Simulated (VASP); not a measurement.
# ZrNb2C3 (P-3m1) in VASP: relaxation of cell and atoms with PBE

Aim: the relaxation of cell and atoms of ZrNb2C3 with PBE.

Everything below comes from runs of VASP 6.6.1. Logs are shortened: lines on timing, memory, paths and dates and some standing lists are left out, and cuts for length are marked.

## (1) The cell of the first run

The structure is trigonal, space group P-3m1 (No. 164). Conventional cell: a = 3.224 Å, b = 3.224 Å, c = 7.886 Å, α = 90.00°, β = 90.00°, γ = 120.00°. Zr (site symmetry -3m) has 6 C at 2.32 Å and 6 Zr at 3.22 Å and 6 Nb at 3.27 Å within 3.3 Å. Nb (site symmetry 3m) has 6 C at 2.25 to 2.27 Å within 3.0 Å. C (site symmetry 3m) has 3 Nb at 2.27 Å and 3 Zr at 2.32 Å within 3.0 Å. Within 3.0 Å of C (site symmetry -3m) lie 6 Nb at 2.25 Å.

The cell was generated, and may not be a known phase.

## (2) Relaxation of cell and atoms, PBE

The input, INCAR:

```
PREC     = Accurate       # precision mode
ENCUT    = 600            # plane-wave cutoff, eV
EDIFF    = 1E-6           # SCF threshold, eV
ISMEAR   = 0              # smearing method
SIGMA    = 0.1            # smearing width, eV
LREAL    = False          # projectors in reciprocal space
LASPH    = True           # aspherical terms in the spheres
NELM     = 60             # most SCF steps
ALGO     = Normal         # electronic algorithm
ISIF     = 3              # what is computed and relaxed
LWAVE    = False          # write WAVECAR
LCHARG   = False          # write CHGCAR
GGA      = PE             # functional
IBRION   = 2              # ionic algorithm
NSW      = 100            # ionic steps
EDIFFG   = -0.01          # ionic threshold
```

The input, KPOINTS:

```
Automatic mesh
0
Gamma
  12 12 6
```

The input, POSCAR:

```
ZrNb2C3
1.0
    3.2235896317      0.0000000000      0.0000000000
   -1.6117948158      2.7917105124      0.0000000000
    0.0000000000      0.0000000000      7.8857600958
Zr Nb C
1 2 3
Direct
    0.0000000000      0.0000000000      0.5000000000
    0.3333333333      0.6666666667      0.1595709718
    0.6666666667      0.3333333333      0.8404290282
    0.3333333333      0.6666666667      0.6760373561
    0.6666666667      0.3333333333      0.3239626439
    0.0000000000      0.0000000000      0.0000000000
```

Potentials or basis: VASP PAW PBE potentials, release 64 (Zr_sv, Nb_sv, C).

Launch:

```bash
cat potpaw_PBE.64/Zr_sv/POTCAR potpaw_PBE.64/Nb_sv/POTCAR potpaw_PBE.64/C/POTCAR > POTCAR
mpirun -np 1 vasp_std > vasp.out
```

OUTCAR:

```text
PREC = Accurate
   ENCUT = 600
   EDIFF = 1E-6
   ISMEAR = 0
   LREAL = False
   LASPH = True
   NELM = 60
   ISIF = 3
   GGA = PE
   IBRION = 2
   NSW = 100
   EDIFFG = -0.01

 ion  position               nearest neighbor table
   1  0.000  0.000  0.500-   4 2.32   5 2.32   4 2.32   5 2.32   5 2.32   4 2.32   2 3.27   3 3.27
                             2 3.27   3 3.27   2 3.27   3 3.27
   2  0.333  0.667  0.160-   6 2.25   6 2.25   6 2.25   5 2.27   5 2.27   5 2.27   1 3.27   1 3.27
                             1 3.27
   3  0.667  0.333  0.840-   6 2.25   6 2.25   6 2.25   4 2.27   4 2.27   4 2.27   1 3.27   1 3.27
                             1 3.27
   4  0.333  0.667  0.676-   3 2.27   3 2.27   3 2.27   1 2.32   1 2.32   1 2.32
   5  0.667  0.333  0.324-   2 2.27   2 2.27   2 2.27   1 2.32   1 2.32   1 2.32
   6  0.000  0.000  0.000-   2 2.25   3 2.25   2 2.25   3 2.25   3 2.25   2 2.25

  LATTYP: Found a hexagonal cell.
 ALAT       =     3.2235896317
 C/A-ratio  =     2.4462667389

  Lattice vectors:

 A1 = (   3.2235896317,   0.0000000000,   0.0000000000)
 A2 = (  -1.6117948158,   2.7917105124,   0.0000000000)
 A3 = (   0.0000000000,   0.0000000000,   7.8857600958)

Analysis of symmetry for initial positions (statically):
=====================================================================
 Subroutine PRICEL returns:
 Original cell was already a primitive cell.

 Routine SETGRP: Setting up the symmetry group for a
 hexagonal supercell.

 Subroutine GETGRP returns: Found 12 space group operations
 (whereof 12 operations were pure point group operations)
 out of a pool of 24 trial point group operations.

The static configuration has the point symmetry D_3d.

Analysis of symmetry for dynamics (positions and initial velocities):
=====================================================================
 Subroutine PRICEL returns:
 Original cell was already a primitive cell.

 Routine SETGRP: Setting up the symmetry group for a
 hexagonal supercell.

 Subroutine GETGRP returns: Found 12 space group operations
 (whereof 12 operations were pure point group operations)
 out of a pool of 24 trial point group operations.

The dynamic configuration has the point symmetry D_3d.

 Subroutine INISYM returns: Found 12 space group operations
 (whereof 12 operations are pure point group operations),
 and found     1 'primitive' translations

----------------------------------------------------------------------------------------

                                     Primitive cell

  volume of cell :      70.9666

  direct lattice vectors                    reciprocal lattice vectors
     3.223589632  0.000000000  0.000000000     0.310213183  0.179101665  0.000000000
    -1.611794816  2.791710512  0.000000000     0.000000000  0.358203329  0.000000000
     0.000000000  0.000000000  7.885760096     0.000000000  0.000000000  0.126810858

  length of vectors
     3.223589632  3.223589632  7.885760096     0.358203329  0.358203329  0.126810858

  position of ions in fractional coordinates (direct lattice)
     0.000000000  0.000000000  0.500000000
     0.333333333  0.666666667  0.159570972
     0.666666667  0.333333333  0.840429028
     0.333333333  0.666666667  0.676037356
     0.666666667  0.333333333  0.323962644
     0.000000000  0.000000000  0.000000000

  ion indices of the primitive-cell ions
   primitive index   ion index
                 1           1
                 2           2
                 3           3
                 4           4
                 5           5
                 6           6

----------------------------------------------------------------------------------------

 KPOINTS: Automatic mesh

Automatic generation of k-mesh.
 Grid dimensions read from file:
 generate k-points for:   12   12    6

 Generating k-lattice:

  Cartesian coordinates                     Fractional coordinates (reciprocal lattice)
     0.025851099  0.014925139  0.000000000     0.083333333  0.000000000  0.000000000
     0.000000000  0.029850277  0.000000000     0.000000000  0.083333333  0.000000000
     0.000000000  0.000000000  0.021135143     0.000000000  0.000000000  0.166666667

  Length of vectors
     0.029850277  0.029850277  0.021135143

  Shift w.r.t. Gamma in fractional coordinates (k-lattice)
     0.000000000  0.000000000  0.000000000

 Subroutine IBZKPT returns following result:
 ===========================================

 Found    100 irreducible k-points:

 Following reciprocal coordinates:
            Coordinates               Weight
  0.000000  0.000000  0.000000      1.000000
  0.083333  0.000000  0.000000      6.000000
  0.166667 -0.000000  0.000000      6.000000
  0.250000 -0.000000  0.000000      6.000000
  0.333333 -0.000000  0.000000      6.000000
  0.416667 -0.000000  0.000000      6.000000
[... 16 lines left out ...]
  0.166667 -0.000000  0.166667      6.000000
  0.000000  0.166667  0.166667      6.000000
 [... further k-points ...]
   k-points           NKPTS =    100   k-points in BZ     NKDIM =    100   number of bands    NBANDS=     30
   number of dos      NEDOS =    301   number of ions     NIONS =      6
   total plane-waves  NPLWV =  50176
   dimension x,y,z NGX =    28 NGY =   28 NGZ =   64
   dimension x,y,z NGXF=    56 NGYF=   56 NGZF=  128
   ions per type =               1   2   3
   NGX,Y,Z   is equivalent  to a cutoff of  14.44, 14.44, 13.49 a.u.
   NGXF,Y,Z  is equivalent  to a cutoff of  28.88, 28.88, 26.98 a.u.
 SYSTEM =  unknown system
   PREC   = accura    normal or accurate (medium, high low for compatibility)
   ISTART =      0    job   : 0-new  1-cont  2-samecut
   ICHARG =      2    charge: 1-file 2-atom 10-const
   ISPIN  =      1    spin polarized calculation?
   LNONCOLLINEAR =      F non collinear calculations
   LSORBIT =      F    spin-orbit coupling
   LASPH  =      T    aspherical Exc in radial PAW
   ENCUT  =  600.0 eV  44.10 Ry    6.64 a.u.   6.44  6.44 15.75*2*pi/ulx,y,z
   NELM   =     60;   NELMIN=  2; NELMDL= -5     # of ELM steps
   EDIFF  = 0.1E-05   stopping-criterion for ELM
   LREAL  =      F    real-space projection
   EDIFFG = -.1E-01   stopping-criterion for IOM
   NSW    =    100    number of steps for IOM
   IBRION =      2    ionic relax: 0-MD 1-quasi-New 2-CG
   NFREE  =      1    steps in history (QN), initial steepest desc. (CG)
   ISIF   =      3    stress and relaxation
   ISYM   =      2    0-nonsym 1-usesym 2-fastsym
   POTIM  = 0.5000    time-step for ionic-motion
   TEBEG  =    0.0;   TEEND  =   0.0 temperature during run
   PSTRESS=    0.0 pullay stress
   NELECT =      50.0000    total number of electrons
   NUPDOWN=      -1.0000    fix difference up-down
   EMIN   =  10.00;   EMAX   =-10.00  energy-range for DOS
   EFERMI =   0.00;   METHOD = LEGACY
   ISMEAR =     0;   SIGMA  =   0.10  broadening in eV -4-tet -1-fermi 0-gaus
   EFERMI_NEDOS =   21; number of points for ismear=-14 and -15
   IALGO  =     38    algorithm
   IMIX   =      4    mixing-type and parameters
     AMIX     =   0.40;   BMIX     =  1.00
     AMIX_MAG =   1.60;   BMIX_MAG =  1.00
  volume/ion in A,a.u.               =      11.83        79.82
  Fermi-wavevector in a.u.,A,eV,Ry     =   1.456734  2.752828 28.872570  2.122074
  Thomas-Fermi vector in A             =   2.573618
   LORBIT       =      0    0 simple, 1 ext, 2 COOP (PROOUT), +10 PAW based schemes
   GGA     = PE    functional components
   LHFCALC =     F    Hartree Fock is set to
   AEXX    =    0.0000 exact exchange contribution
   IVDW    =     0    specifies the selected vdW correction
   LEPSILON=     F    determine dielectric tensor
   LRPA    =     F    only Hartree local field effects (RPA)
 conjugate gradient relaxation of ions
 non-spin polarized calculation
 Gauss-broadening in eV      SIGMA  =   0.10
  energy-cutoff  :      600.00
  volume of cell :       70.97
 maximum number of plane-waves:      2396
 NGX is ok and might be reduce to    28

--------------------------------------- Ionic step        1  -------------------------------------------

 number of electron      49.9999999 magnetization

 Free energy of the ion-electron system (eV)
  ---------------------------------------------------
  ext. energy  EPLUGINS =         0.00000000
  ---------------------------------------------------
  free energy    TOTEN  =       -60.64535430 eV

  energy without entropy =      -60.63398563  energy(sigma->0) =      -60.63966996

------------------------ aborting loop because EDIFF is reached ----------------------------------------

  FORCE on cell =-STRESS in cart. coord.  units (eV):
  Direction    XX          YY          ZZ          XY          YZ          ZX
  --------------------------------------------------------------------------------------
  -------------------------------------------------------------------------------------
  Total       -0.3002049     -0.3002049     -0.2239942     -0.0000000      0.0000000     -0.0000000
  in kB       -6.7775803     -6.7775803     -5.0570073     -0.0000000      0.0000000     -0.0000000
  external PRESSURE =      -6.2040560 kB  Pullay stress =       0.0000000 kB
[... 105 lines left out ...]
  energy  without entropy=      -60.6344150595  energy(sigma->0) =      -60.64012984

--------------------------------------- Ionic step        4  -------------------------------------------

 number of electron      49.9999999 magnetization

 Free energy of the ion-electron system (eV)
  ---------------------------------------------------
  ext. energy  EPLUGINS =         0.00000000
  ---------------------------------------------------
  free energy    TOTEN  =       -60.64602815 eV

  energy without entropy =      -60.63442422  energy(sigma->0) =      -60.64022619

 E-fermi :  11.6454     XC(G=0): -12.7324

 val. band max:       11.6228077922   @ k =   0.2500  -0.0000   0.0000
 cond. band min:      11.6504527009   @ k =   0.1667  -0.0000   0.1667
 fundamental gap:      0.0276449088
 Fermi energy:        11.6454089313

 k-point     1 :       0.0000    0.0000    0.0000
  band No.  band energies     occupation
      1     -44.0717      2.00000
      2     -44.0133      2.00000
      3     -37.0287      2.00000
      4     -20.3961      2.00000
      5     -19.9786      2.00000
      6     -19.9064      2.00000
[... 781 lines left out ...]
     29      13.1363      0.00000
     30      13.6584      0.00000

 [... further k-points ...]

------------------------ aborting loop because EDIFF is reached ----------------------------------------

  FORCE on cell =-STRESS in cart. coord.  units (eV):
  Direction    XX          YY          ZZ          XY          YZ          ZX
  --------------------------------------------------------------------------------------
  -------------------------------------------------------------------------------------
  Total        0.0058611      0.0058611      0.0486961      0.0000000     -0.0000000     -0.0000000
  in kB        0.1326514      0.1326514      1.1021123      0.0000000     -0.0000000     -0.0000000
  external PRESSURE =       0.4558050 kB  Pullay stress =       0.0000000 kB
[... 21 lines left out ...]
  FREE ENERGIE OF THE ION-ELECTRON SYSTEM (eV)
  ---------------------------------------------------
  free  energy   TOTEN  =       -60.6460281545 eV

  energy  without entropy=      -60.6344242177  energy(sigma->0) =      -60.64022619

 reached required accuracy - stopping structural energy minimisation
```

Wall time 18 min (1 thread of AMD EPYC (Zen 3), shared host); peak memory 0.37 GiB.

What came out:

- Free energy: -60.6460 eV
- Relaxed volume: 11.80 Å³/atom
- Relaxed cell: a = 3.220 Å, b = 3.220 Å, c = 7.884 Å, α = 90.00°, β = 90.00°, γ = 120.00°
- Space group after relaxing (to 0.1 Å): P-3m1 (No. 164)
- Energy gained by relaxing: 0.1 meV/atom
- Ionic steps: 4
- Pressure after relaxing: 0.0 GPa
- Largest force after relaxing: 0.006 eV/Å
- Band gap on the k mesh: zero (bands 25 and 26 overlap by 1.82 eV)

Forces on the atoms (eV/Å):
```
Zr   0.000  0.000  0.000
Nb   0.000  0.000  0.006
Nb   0.000  0.000 -0.006
C    0.000  0.000  0.002
C    0.000  0.000 -0.002
C    0.000  0.000  0.000
```

Step by step:
| step | energy change (eV) | largest force (eV/Å) | pressure (GPa) | volume (Å³) |
| --- | --- | --- | --- | --- |
| 1 | 0.0000 | 0.0669 | -0.62 | 70.97 |
| 2 | 0.0005 | 0.0231 | 1.19 | 70.50 |
| 3 | -0.0005 | 0.0485 | 0.15 | 70.77 |
| 4 | -0.0007 | 0.0058 | 0.05 | 70.79 |

Final structure:
```
Zr Nb C
1.0
     3.22002    0.00000    0.00000
    -1.61001    2.78862    0.00000
     0.00000    0.00000    7.88370
Zr Nb C
1 2 3
Cartesian
  3.2200 0.0000 3.9419
  0.0000 1.8591 1.2619
  1.6100 0.9295 6.6218
  0.0000 1.8591 5.3310
  1.6100 0.9295 2.5527
  3.2200 0.0000 0.0000
```

The gap in the log of VASP goes by the Fermi energy; the results here count the filled bands.